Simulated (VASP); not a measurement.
# Fe (Fd-3m) in VASP: single point with PBEsol

Aim: the single point of Fe with PBEsol.

Everything below comes from runs of VASP 6.6.1. Logs are shortened: lines on timing, memory, paths and dates and some standing lists are left out, and cuts for length are marked.

## Step 1: The cell of the first run

The structure is cubic, space group Fd-3m (No. 227). The conventional cell has a = 4.804 Å, b = 4.804 Å, c = 4.804 Å, α = 90.00°, β = 90.00°, γ = 90.00°. Within 2.8 Å of Fe (site symmetry -43m) lie 4 Fe at 2.08 Å.

This isn't the form of Fe at room conditions, which is bcc.

## Step 2: Single point, PBEsol

Contents of INCAR:

```
PREC     = Accurate       # precision mode
ENCUT    = 690            # plane-wave cutoff, eV
EDIFF    = 1E-6           # SCF threshold, eV
ISMEAR   = 0              # smearing method
SIGMA    = 0.1            # smearing width, eV
LREAL    = F              # projectors in reciprocal space
LASPH    = T              # aspherical terms in the spheres
NELM     = 120            # most SCF steps
ALGO     = Normal         # electronic algorithm
ISIF     = 2              # what is computed and relaxed
LWAVE    = F              # write WAVECAR
LCHARG   = F              # write CHGCAR
GGA      = PS             # functional
NBANDS   = 23             # bands
GGA_COMPAT= F
```

Contents of KPOINTS:

```
Automatic mesh
0
Gamma
  20 20 20
```

Contents of POSCAR:

```
Fe
1.0
    0.0000000000      2.4020674735      2.4020674735
    2.4020674735      0.0000000000      2.4020674735
    2.4020674735      2.4020674735      0.0000000000
Fe
2
Direct
    0.0000000000      0.0000000000      0.0000000000
    0.2500000000      0.2500000000      0.2500000000
```

Potentials or basis: VASP PAW PBE potentials, release 64 (Fe_sv).

Command:

```sh
> cat potpaw_PBE.64/Fe_sv/POTCAR > POTCAR
> mpirun -np 1 vasp_std > vasp.out
```

OUTCAR:

```text
PREC = Accurate
   ENCUT = 690
   EDIFF = 1E-6
   ISMEAR = 0
   LREAL = F
   LASPH = T
   NELM = 120
   ISIF = 2
   GGA = PS

 ion  position               nearest neighbor table
   1  0.000  0.000  0.000-   2 2.08   2 2.08   2 2.08   2 2.08
   2  0.250  0.250  0.250-   1 2.08   1 2.08   1 2.08   1 2.08

  LATTYP: Found a face centered cubic cell.
 ALAT       =     4.8041349470

  Lattice vectors:

 A1 = (   0.0000000000,   2.4020674735,   2.4020674735)
 A2 = (   2.4020674735,   0.0000000000,   2.4020674735)
 A3 = (   2.4020674735,   2.4020674735,   0.0000000000)

Analysis of symmetry for initial positions (statically):
=====================================================================
 Subroutine PRICEL returns:
 Original cell was already a primitive cell.

 Routine SETGRP: Setting up the symmetry group for a
 face centered cubic supercell.

 Subroutine GETGRP returns: Found 48 space group operations
 (whereof 24 operations were pure point group operations)
 out of a pool of 48 trial point group operations.

The static configuration has the point symmetry T_d .
 The point group associated with its full space group is O_h .

Analysis of symmetry for dynamics (positions and initial velocities):
=====================================================================
 Subroutine PRICEL returns:
 Original cell was already a primitive cell.

 Routine SETGRP: Setting up the symmetry group for a
 face centered cubic supercell.

 Subroutine GETGRP returns: Found 48 space group operations
 (whereof 24 operations were pure point group operations)
 out of a pool of 48 trial point group operations.

The dynamic configuration has the point symmetry T_d .
 The point group associated with its full space group is O_h .

 Subroutine INISYM returns: Found 48 space group operations
 (whereof 24 operations are pure point group operations),
 and found     1 'primitive' translations

----------------------------------------------------------------------------------------

                                     Primitive cell

  volume of cell :      27.7195

  direct lattice vectors                    reciprocal lattice vectors
     0.000000000  2.402067473  2.402067473    -0.208154020  0.208154020  0.208154020
     2.402067473  0.000000000  2.402067473     0.208154020 -0.208154020  0.208154020
     2.402067473  2.402067473  0.000000000     0.208154020  0.208154020 -0.208154020

  length of vectors
     3.397036399  3.397036399  3.397036399     0.360533338  0.360533338  0.360533338

  position of ions in fractional coordinates (direct lattice)
     0.000000000  0.000000000  0.000000000
     0.250000000  0.250000000  0.250000000

  ion indices of the primitive-cell ions
   primitive index   ion index
                 1           1
                 2           2

----------------------------------------------------------------------------------------

 KPOINTS: Automatic mesh

Automatic generation of k-mesh.
 Grid dimensions read from file:
 generate k-points for:   20   20   20

 Generating k-lattice:

  Cartesian coordinates                     Fractional coordinates (reciprocal lattice)
    -0.010407701  0.010407701  0.010407701     0.050000000  0.000000000  0.000000000
     0.010407701 -0.010407701  0.010407701     0.000000000  0.050000000  0.000000000
     0.010407701  0.010407701 -0.010407701     0.000000000  0.000000000  0.050000000

  Length of vectors
     0.018026667  0.018026667  0.018026667

  Shift w.r.t. Gamma in fractional coordinates (k-lattice)
     0.000000000  0.000000000  0.000000000

 Subroutine IBZKPT returns following result:
 ===========================================

 Found    256 irreducible k-points:

 Following reciprocal coordinates:
            Coordinates               Weight
  0.000000  0.000000  0.000000      1.000000
  0.050000  0.000000  0.000000      8.000000
  0.100000  0.000000  0.000000      8.000000
  0.150000  0.000000  0.000000      8.000000
  0.200000  0.000000  0.000000      8.000000
  0.250000  0.000000  0.000000      8.000000
[... 16 lines left out ...]
 -0.400000  0.050000  0.000000     24.000000
 -0.350000  0.050000  0.000000     24.000000
 [... further k-points ...]
   k-points           NKPTS =    256   k-points in BZ     NKDIM =    256   number of bands    NBANDS=     23
   number of dos      NEDOS =    301   number of ions     NIONS =      2
   total plane-waves  NPLWV =  27000
   dimension x,y,z NGX =    30 NGY =   30 NGZ =   30
   dimension x,y,z NGXF=    60 NGYF=   60 NGZF=   60
   ions per type =               2
   NGX,Y,Z   is equivalent  to a cutoff of  14.68, 14.68, 14.68 a.u.
   NGXF,Y,Z  is equivalent  to a cutoff of  29.36, 29.36, 29.36 a.u.
 SYSTEM =  unknown system
   PREC   = accura    normal or accurate (medium, high low for compatibility)
   ISTART =      0    job   : 0-new  1-cont  2-samecut
   ICHARG =      2    charge: 1-file 2-atom 10-const
   ISPIN  =      1    spin polarized calculation?
   LNONCOLLINEAR =      F non collinear calculations
   LSORBIT =      F    spin-orbit coupling
   LASPH  =      T    aspherical Exc in radial PAW
   ENCUT  =  690.0 eV  50.71 Ry    7.12 a.u.   7.28  7.28  7.28*2*pi/ulx,y,z
   NELM   =    120;   NELMIN=  2; NELMDL= -5     # of ELM steps
   EDIFF  = 0.1E-05   stopping-criterion for ELM
   LREAL  =      F    real-space projection
   EDIFFG = 0.1E-04   stopping-criterion for IOM
   NSW    =      0    number of steps for IOM
   IBRION =     -1    ionic relax: 0-MD 1-quasi-New 2-CG
   NFREE  =      0    steps in history (QN), initial steepest desc. (CG)
   ISIF   =      2    stress and relaxation
   ISYM   =      2    0-nonsym 1-usesym 2-fastsym
   POTIM  = 0.5000    time-step for ionic-motion
   TEBEG  =    0.0;   TEEND  =   0.0 temperature during run
   PSTRESS=    0.0 pullay stress
   NELECT =      32.0000    total number of electrons
   NUPDOWN=      -1.0000    fix difference up-down
   EMIN   =  10.00;   EMAX   =-10.00  energy-range for DOS
   EFERMI =   0.00;   METHOD = LEGACY
   ISMEAR =     0;   SIGMA  =   0.10  broadening in eV -4-tet -1-fermi 0-gaus
   EFERMI_NEDOS =   21; number of points for ismear=-14 and -15
   IALGO  =     38    algorithm
   IMIX   =      4    mixing-type and parameters
     AMIX     =   0.40;   BMIX     =  1.00
     AMIX_MAG =   1.60;   BMIX_MAG =  1.00
  volume/ion in A,a.u.               =      13.86        93.53
  Fermi-wavevector in a.u.,A,eV,Ry     =   1.717366  3.245352 40.128306  2.949347
  Thomas-Fermi vector in A             =   2.794379
   LORBIT       =      0    0 simple, 1 ext, 2 COOP (PROOUT), +10 PAW based schemes
   GGA     = PS    functional components
   LHFCALC =     F    Hartree Fock is set to
   AEXX    =    0.0000 exact exchange contribution
   IVDW    =     0    specifies the selected vdW correction
   LEPSILON=     F    determine dielectric tensor
   LRPA    =     F    only Hartree local field effects (RPA)
 non-spin polarized calculation
 Gauss-broadening in eV      SIGMA  =   0.10
  energy-cutoff  :      690.00
  volume of cell :       27.72
 maximum number of plane-waves:      1159
 NGX is ok and might be reduce to    30
   NGX = 15   NGY = 15   NGZ = 15

 number of electron      32.0000015 magnetization

 Free energy of the ion-electron system (eV)
  ---------------------------------------------------
  ext. energy  EPLUGINS =         0.00000000
  ---------------------------------------------------
  free energy    TOTEN  =       -15.47072990 eV

  energy without entropy =      -15.45908573  energy(sigma->0) =      -15.46490782

 E-fermi :   8.9269     XC(G=0): -12.4105

 val. band max:        8.9226348106   @ k =   0.2500   0.2000   0.0000
 cond. band min:       8.9329545683   @ k =   0.3000   0.2000   0.0000
 fundamental gap:      0.0103197576
 Fermi energy:         8.9269120783

 k-point     1 :       0.0000    0.0000    0.0000
  band No.  band energies     occupation
      1     -77.9707      2.00000
      2     -77.5051      2.00000
      3     -44.3082      2.00000
      4     -44.3082      2.00000
      5     -44.3082      2.00000
      6     -43.6347      2.00000
[... 15 lines left out ...]
     22      23.5899      0.00000
     23      23.8318      0.00000

 k-point     2 :       0.0500    0.0000    0.0000
  band No.  band energies     occupation
      1     -77.9686      2.00000
      2     -77.5073      2.00000
      3     -44.3104      2.00000
      4     -44.3104      2.00000
      5     -44.3082      2.00000
      6     -43.6354      2.00000
[... 15 lines left out ...]
     22      23.0615      0.00000
     23      24.2685      0.00000

 k-point     3 :       0.1000    0.0000    0.0000
  band No.  band energies     occupation
      1     -77.9623      2.00000
      2     -77.5137      2.00000
      3     -44.3164      2.00000
      4     -44.3164      2.00000
      5     -44.3077      2.00000
      6     -43.6366      2.00000
[... 15 lines left out ...]
     22      22.4851      0.00000
     23      23.9164      0.00000

 k-point     4 :       0.1500    0.0000    0.0000
  band No.  band energies     occupation
      1     -77.9522      2.00000
      2     -77.5241      2.00000
      3     -44.3257      2.00000
      4     -44.3257      2.00000
      5     -44.3069      2.00000
      6     -43.6389      2.00000
[... 15 lines left out ...]
     22      21.9581      0.00000
     23      23.4611      0.00000

 k-point     5 :       0.2000    0.0000    0.0000
  band No.  band energies     occupation
      1     -77.9386      2.00000
      2     -77.5379      2.00000
      3     -44.3371      2.00000
      4     -44.3371      2.00000
      5     -44.3058      2.00000
      6     -43.6418      2.00000
[... 15 lines left out ...]
     22      21.4828      0.00000
     23      23.0194      0.00000

 k-point     6 :       0.2500    0.0000    0.0000
  band No.  band energies     occupation
      1     -77.9224      2.00000
      2     -77.5544      2.00000
      3     -44.3491      2.00000
      4     -44.3491      2.00000
      5     -44.3047      2.00000
      6     -43.6445      2.00000
[... 15 lines left out ...]
     22      21.0612      0.00000
     23      22.6294      0.00000

 k-point     7 :       0.3000    0.0000    0.0000
  band No.  band energies     occupation
      1     -77.9046      2.00000
      2     -77.5725      2.00000
      3     -44.3608      2.00000
      4     -44.3608      2.00000
      5     -44.3039      2.00000
      6     -43.6476      2.00000
[... 353 lines left out ...]
     22      19.9395      0.00000
     23      21.5244      0.00000

 k-point    21 :       0.5000    0.0500    0.0000
  band No.  band energies     occupation
      1     -77.8538      2.00000
      2     -77.6241      2.00000
      3     -44.3958      2.00000
      4     -44.3877      2.00000
      5     -44.2884      2.00000
      6     -43.6659      2.00000
[... 15 lines left out ...]
     22      19.7107      0.00000
     23      21.5065      0.00000

 k-point    22 :      -0.4500    0.0500    0.0000
  band No.  band energies     occupation
      1     -77.8553      2.00000
      2     -77.6226      2.00000
      3     -44.3965      2.00000
      4     -44.3858      2.00000
      5     -44.2887      2.00000
      6     -43.6655      2.00000
[... 15 lines left out ...]
     22      19.9233      0.00000
     23      21.5612      0.00000

 k-point    23 :      -0.4000    0.0500    0.0000
  band No.  band energies     occupation
      1     -77.8645      2.00000
      2     -77.6132      2.00000
      3     -44.3935      2.00000
      4     -44.3804      2.00000
      5     -44.2895      2.00000
      6     -43.6639      2.00000
[... 15 lines left out ...]
     22      20.2417      0.00000
     23      21.6870      0.00000

 k-point    24 :      -0.3500    0.0500    0.0000
  band No.  band energies     occupation
      1     -77.8793      2.00000
      2     -77.5983      2.00000
      3     -44.3872      2.00000
      4     -44.3721      2.00000
      5     -44.2909      2.00000
      6     -43.6615      2.00000
[... 15 lines left out ...]
     22      20.6499      0.00000
     23      21.8854      0.00000

 [... further k-points ...]

------------------------ aborting loop because EDIFF is reached ----------------------------------------

  FORCE on cell =-STRESS in cart. coord.  units (eV):
  Direction    XX          YY          ZZ          XY          YZ          ZX
  --------------------------------------------------------------------------------------
  -------------------------------------------------------------------------------------
  Total       -0.2034464     -0.2034464     -0.2034464      0.0000000      0.0000000      0.0000000
  in kB      -11.7591259    -11.7591259    -11.7591259      0.0000000      0.0000000      0.0000000
  external PRESSURE =     -11.7591259 kB  Pullay stress =       0.0000000 kB

 VOLUME and BASIS-vectors are now :
 -----------------------------------------------------------------------------
  energy-cutoff  :      690.00
  volume of cell :       27.72
      direct lattice vectors                 reciprocal lattice vectors
     0.000000000  2.402067473  2.402067473    -0.208154020  0.208154020  0.208154020
     2.402067473  0.000000000  2.402067473     0.208154020 -0.208154020  0.208154020
     2.402067473  2.402067473  0.000000000     0.208154020  0.208154020 -0.208154020

 POSITION                                       TOTAL-FORCE (eV/Angst)
 -----------------------------------------------------------------------------------
      0.00000      0.00000      0.00000        -0.000000      0.000000      0.000000
      1.20103      1.20103      1.20103         0.000000     -0.000000     -0.000000
 -----------------------------------------------------------------------------------
    total drift:                                0.000000      0.000000      0.000000

  FREE ENERGIE OF THE ION-ELECTRON SYSTEM (eV)
  ---------------------------------------------------
  free  energy   TOTEN  =       -15.4707299022 eV

  energy  without entropy=      -15.4590857313  energy(sigma->0) =      -15.46490782
```

Run time: 2 min. Hardware: 1 thread of Intel Xeon Platinum 8488C (Sapphire Rapids), shared host; peak memory 0.31 GiB.

Results:

| Property | Result |
| --- | --- |
| Free energy | -15.4707 eV |
| Pressure | -1.2 GPa |
| Band gap on the k mesh | zero (bands 16 and 17 overlap by 0.79 eV) |

Levels at points of the mesh, in eV from the Fermi level:
| k point | band 13 | band 14 | band 15 | band 16 | band 17 | band 18 | band 19 | band 20 |
| --- | --- | --- | --- | --- | --- | --- | --- | --- |
| (0.00, 0.00, 0.00) | -2.56 | -2.56 | -0.41 | -0.41 | -0.41 | 1.34 | 1.34 | 14.66 |
| (0.50, 0.00, 0.00) | -2.59 | -2.59 | -1.16 | 0.20 | 0.20 | 1.07 | 1.07 | 2.63 |
| (0.50, 0.50, 0.00) | -1.41 | -1.41 | -0.77 | -0.77 | 1.29 | 1.29 | 2.85 | 2.85 |

Caveat: the PAW data sets were made with another functional, which shifts forces and pressure a little; the run has no spin polarisation. Spin polarisation is off, so any magnetic state and its effect on volume and gap are missing.
